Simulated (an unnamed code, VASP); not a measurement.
**One calculation of CaF2, two programs**

```xyz
3
Lattice="3.8009 0.0000 0.0000 0.0000 3.8009 0.0000 0.0000 0.0000 2.9417" Properties=species:S:1:pos:R:3 pbc="T T T"
Ca    0.0000    0.0000    1.4709
F     0.0000    1.9005    0.0000
F     1.9005    0.0000    0.0000
```

Alike in both runs: task single point; functional PBEsol; k mesh 8 × 8 × 8; occupations gaussian, width 0.05 eV; no spin polarisation.

|  | VASP | unnamed code |
| --- | --- | --- |
| version | VASP 6.6.1 | unnamed code |
| potentials or method | VASP PAW PBE potentials, release 64 (Ca_sv, F), cutoff 600 eV | scalar-relativistic, plane waves, PAW |
| valence electrons in the cell | 24 | 24 |

The unnamed code gave:

```
gap on the k mesh at the Fermi level (eV)                     : 5.06
least direct gap on the mesh (eV)                             : 5.68
pressure (GPa)                                                : -3.7
traceless stress, the component that is largest in VASP (GPa) : 4.79
```

Problem. Which values does VASP return?

Solution. gap on the k mesh at the Fermi level (eV): 5.05; least direct gap on the mesh (eV): 5.67; pressure (GPa): -3.5; traceless stress, the component that is largest in VASP (GPa): 4.90.

VASP's potentials were made for PBE, not for PBEsol.

Cost of the runs:

- unnamed code: 3.2 s of wall time on 1 thread (processor not recorded), started by `dft run input.yaml --threads 1 --pin off --max-ram 1228MiB --backend cpu --events-out ev --progress --plain --runs-dir out`.

Each run was timed once on a host shared with other jobs, which can slow it. A time includes anything else that the run computed. The unnamed code was a development build. These times show the scale of the cost.
